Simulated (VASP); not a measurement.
# MoS2 in VASP: single point with r2SCAN

Aim: the single point of MoS2 with r2SCAN.

Program: VASP 6.6.1. These are calculated values, not measurements. Logs are shortened: lines on timing, memory, paths and dates and some standing lists are left out, and cuts for length are marked.

## 1. The cell of the first run

The cell holds a slab with vacuum, 3 atoms: a = 3.183 Å, b = 3.183 Å, c = 25.179 Å, α = 90.00°, β = 90.00°, γ = 120.00°.

## 2. Single point, r2SCAN

Input file POSCAR:

```
MoS2
1.0
    3.1834841867      0.0000000000      0.0000000000
   -1.5917420934      2.7569781782      0.0000000000
    0.0000000000      0.0000000000     25.1794954746
S Mo
2 1
Direct
    0.6666666667      0.3333333333      0.5800490495
    0.6666666667      0.3333333333      0.7041731567
    0.0000000000      1.0000000000      0.6425810873
```

Input file INCAR.step1:

```
PREC     = Accurate       # precision mode
ENCUT    = 440            # plane-wave cutoff, eV
ISMEAR   = 0              # smearing method
SIGMA    = 0.04           # smearing width, eV
LREAL    = F              # projectors in reciprocal space
LASPH    = T              # aspherical terms in the spheres
NELM     = 120            # most SCF steps
LDIPOL   = T            
IDIPOL   = 3            
DIPOL    = 0.5 0.5 0.642
NBANDS   = 20             # bands
GGA      = PE             # functional
ALGO     = Normal         # electronic algorithm
EDIFF    = 1E-5           # SCF threshold, eV
LWAVE    = T              # write WAVECAR
LCHARG   = F              # write CHGCAR
GGA_COMPAT= F            
NELMDL   = -8
```

Input file INCAR.step2:

```
PREC     = Accurate       # precision mode
ENCUT    = 440            # plane-wave cutoff, eV
EDIFF    = 1E-6           # SCF threshold, eV
ISMEAR   = 0              # smearing method
SIGMA    = 0.04           # smearing width, eV
LREAL    = F              # projectors in reciprocal space
LASPH    = T              # aspherical terms in the spheres
NELM     = 120            # most SCF steps
ALGO     = Normal         # electronic algorithm
ISIF     = 2              # what is computed and relaxed
LWAVE    = F              # write WAVECAR
LCHARG   = F              # write CHGCAR
LDIPOL   = T            
IDIPOL   = 3            
DIPOL    = 0.5 0.5 0.642
METAGGA  = R2SCAN         # meta-GGA
LMIXTAU  = T            
NBANDS   = 20             # bands
ISTART   = 1            
GGA_COMPAT= F
```

Input file KPOINTS:

```
Automatic mesh
0
Gamma
  12 12 1
```

Potentials or basis: VASP PAW PBE potentials, release 64 (S, Mo_sv).

Launch:

```
$ cat potpaw_PBE.64/S/POTCAR potpaw_PBE.64/Mo_sv/POTCAR > POTCAR
$ cp INCAR.step1 INCAR
$ mpirun -np 1 vasp_std > vasp.out
$ cp INCAR.step2 INCAR
$ mpirun -np 1 vasp_std > vasp.out
```

OUTCAR:

```text
PREC = Accurate
   ENCUT = 440
   EDIFF = 1E-6
   ISMEAR = 0
   LREAL = F
   LASPH = T
   NELM = 120
   ISIF = 2
   METAGGA = R2SCAN
   ISTART = 1

 ion  position               nearest neighbor table
   1  0.667  0.333  0.580-   3 2.42   3 2.42   3 2.42
   2  0.667  0.333  0.704-   3 2.40   3 2.40   3 2.40
   3  0.000  0.000  0.643-   2 2.40   2 2.40   2 2.40   1 2.42   1 2.42   1 2.42

  LATTYP: Found a hexagonal cell.
 ALAT       =     3.1834841867
 C/A-ratio  =     7.9094143391

  Lattice vectors:

 A1 = (   3.1834841867,   0.0000000000,   0.0000000000)
 A2 = (  -1.5917420934,   2.7569781782,   0.0000000000)
 A3 = (   0.0000000000,   0.0000000000,  25.1794954746)

Analysis of symmetry for initial positions (statically):
=====================================================================
 Subroutine PRICEL returns:
 Original cell was already a primitive cell.

 Routine SETGRP: Setting up the symmetry group for a
 hexagonal supercell.

 Subroutine GETGRP returns: Found  6 space group operations
 (whereof  6 operations were pure point group operations)
 out of a pool of 24 trial point group operations.

The static configuration has the point symmetry C_3v.

Analysis of symmetry for dynamics (positions and initial velocities):
=====================================================================
 Subroutine PRICEL returns:
 Original cell was already a primitive cell.

 Routine SETGRP: Setting up the symmetry group for a
 hexagonal supercell.

 Subroutine GETGRP returns: Found  6 space group operations
 (whereof  6 operations were pure point group operations)
 out of a pool of 24 trial point group operations.

The dynamic configuration has the point symmetry C_3v.

 Subroutine INISYM returns: Found  6 space group operations
 (whereof  6 operations are pure point group operations),
 and found     1 'primitive' translations

----------------------------------------------------------------------------------------

                                     Primitive cell

  volume of cell :     220.9953

  direct lattice vectors                    reciprocal lattice vectors
     3.183484187  0.000000000  0.000000000     0.314121240  0.181357982  0.000000000
    -1.591742093  2.756978178  0.000000000     0.000000000  0.362715965  0.000000000
     0.000000000  0.000000000 25.179495475     0.000000000  0.000000000  0.039714855

[... 81 lines left out ...]
   EDIFFG = 0.1E-04   stopping-criterion for IOM
   NSW    =      0    number of steps for IOM
   IBRION =     -1    ionic relax: 0-MD 1-quasi-New 2-CG
   NFREE  =      0    steps in history (QN), initial steepest desc. (CG)
   ISIF   =      2    stress and relaxation
   ISYM   =      2    0-nonsym 1-usesym 2-fastsym
   POTIM  = 0.5000    time-step for ionic-motion
   TEBEG  =    0.0;   TEEND  =   0.0 temperature during run
   PSTRESS=    0.0 pullay stress
   NELECT =      26.0000    total number of electrons
   NUPDOWN=      -1.0000    fix difference up-down
   EMIN   =  10.00;   EMAX   =-10.00  energy-range for DOS
   EFERMI =   0.00;   METHOD = LEGACY
   ISMEAR =     0;   SIGMA  =   0.04  broadening in eV -4-tet -1-fermi 0-gaus
   EFERMI_NEDOS =   21; number of points for ismear=-14 and -15
   IALGO  =     38    algorithm
   IMIX   =      4    mixing-type and parameters
     AMIX     =   0.40;   BMIX     =  1.00
     AMIX_MAG =   1.60;   BMIX_MAG =  1.00
  volume/ion in A,a.u.               =      73.67       497.12
  Fermi-wavevector in a.u.,A,eV,Ry     =   0.802180  1.515900  8.755241  0.643492
  Thomas-Fermi vector in A             =   1.909808
   LORBIT       =      0    0 simple, 1 ext, 2 COOP (PROOUT), +10 PAW based schemes
   METAGGA = R2SCAN    functional components
   LHFCALC =     F    Hartree Fock is set to
   AEXX    =    0.0000 exact exchange contribution
   IVDW    =     0    specifies the selected vdW correction
   LEPSILON=     F    determine dielectric tensor
   LRPA    =     F    only Hartree local field effects (RPA)
 non-spin polarized calculation
 Gauss-broadening in eV      SIGMA  =   0.04
  energy-cutoff  :      440.00
  volume of cell :      221.00
 maximum number of plane-waves:      4731
 NGX is ok and might be reduce to    24
   NGX = 11   NGY = 11   NGZ = 87

 number of electron      25.9999997 magnetization

 dipolmoment           0.000000      0.000000      0.000627 electrons x Angstroem

 Free energy of the ion-electron system (eV)
  ---------------------------------------------------
  ext. energy  EPLUGINS =         0.00000000
  ---------------------------------------------------
  free energy    TOTEN  =       -44.99616310 eV

  energy without entropy =      -44.99616310  energy(sigma->0) =      -44.99616310

 E-fermi :  -2.6893     XC(G=0):  -3.0637

 val. band max:       -3.0044848868   @ k =   0.0000   0.0000   0.0000
 cond. band min:      -1.2493694497   @ k =   0.3333   0.3333   0.0000
 fundamental gap:      1.7551154371
 Fermi energy:        -2.6892742425

 k-point     1 :       0.0000    0.0000    0.0000
  band No.  band energies     occupation
      1     -65.8359      2.00000
      2     -39.2454      2.00000
      3     -39.0348      2.00000
      4     -39.0348      2.00000
      5     -17.7721      2.00000
      6     -16.4068      2.00000
[... 426 lines left out ...]
     19       5.1169      0.00000
     20       7.2575      0.00000

------------------------ aborting loop because EDIFF is reached ----------------------------------------

 vacuum level on the upper side and lower side of the slab       (xc-potential included)        -0.019        -0.030

  FORCE on cell =-STRESS in cart. coord.  units (eV):
  Direction    XX          YY          ZZ          XY          YZ          ZX
  --------------------------------------------------------------------------------------
  -------------------------------------------------------------------------------------
  Total       -0.2071427     -0.2071427     -0.6633950      0.0000000      0.0000000      0.0000000
  in kB       -1.5017481     -1.5017481     -4.8094979      0.0000000      0.0000000      0.0000000
  external PRESSURE =      -2.6043314 kB  Pullay stress =       0.0000000 kB

 VOLUME and BASIS-vectors are now :
 -----------------------------------------------------------------------------
  energy-cutoff  :      440.00
  volume of cell :      221.00
      direct lattice vectors                 reciprocal lattice vectors
     3.183484187  0.000000000  0.000000000     0.314121240  0.181357982  0.000000000
    -1.591742093  2.756978178  0.000000000     0.000000000  0.362715965  0.000000000
     0.000000000  0.000000000 25.179495475     0.000000000  0.000000000  0.039714855

 POSITION                                       TOTAL-FORCE (eV/Angst)
 -----------------------------------------------------------------------------------
      1.59174      0.91899     14.60534        -0.000000     -0.000000      0.374486
      1.59174      0.91899     17.73072         0.000000      0.000000     -0.011890
      0.00000      0.00000     16.17987        -0.000000     -0.000000     -0.362596
 -----------------------------------------------------------------------------------
    total drift:                                0.000000      0.000000      0.000229

  FREE ENERGIE OF THE ION-ELECTRON SYSTEM (eV)
  ---------------------------------------------------
  free  energy   TOTEN  =       -44.9961630972 eV

  energy  without entropy=      -44.9961630972  energy(sigma->0) =      -44.99616310

 vacuum level on the upper side and lower side of the slab         3.094         3.083
```

OUTCAR.step1:

```text
PREC = Accurate
   ENCUT = 440
   ISMEAR = 0
   LREAL = F
   LASPH = T
   NELM = 120
   GGA = PE
[... 661 lines left out ...]
      1.59174      0.91899     17.73072        -0.000000     -0.000000      0.175252
      0.00000      0.00000     16.17987         0.000000      0.000000     -0.351681
 -----------------------------------------------------------------------------------
    total drift:                               -0.000000      0.000000     -0.000064

  FREE ENERGIE OF THE ION-ELECTRON SYSTEM (eV)
  ---------------------------------------------------
  free  energy   TOTEN  =       -21.8492833482 eV

  energy  without entropy=      -21.8492833482  energy(sigma->0) =      -21.84928335

 vacuum level on the upper side and lower side of the slab         3.092         3.076
```

Run time: 5.5 min. Hardware: 1 thread of Intel Xeon 8481C, shared host; peak memory 0.37 GiB.

What came out:

```yaml
Free_energy: -44.9962 eV
Largest_force: 0.374 eV/Å
Band_gap_on_the_k_mesh: 1.76 eV (least direct gap 1.79 eV)
```

Forces in eV/Å, atoms in the order of the input:
```
S    0.000  0.000  0.374
S    0.000  0.000 -0.012
Mo   0.000  0.000 -0.363
```

Caveat: the PAW data sets were made with another functional, which shifts forces and pressure a little.
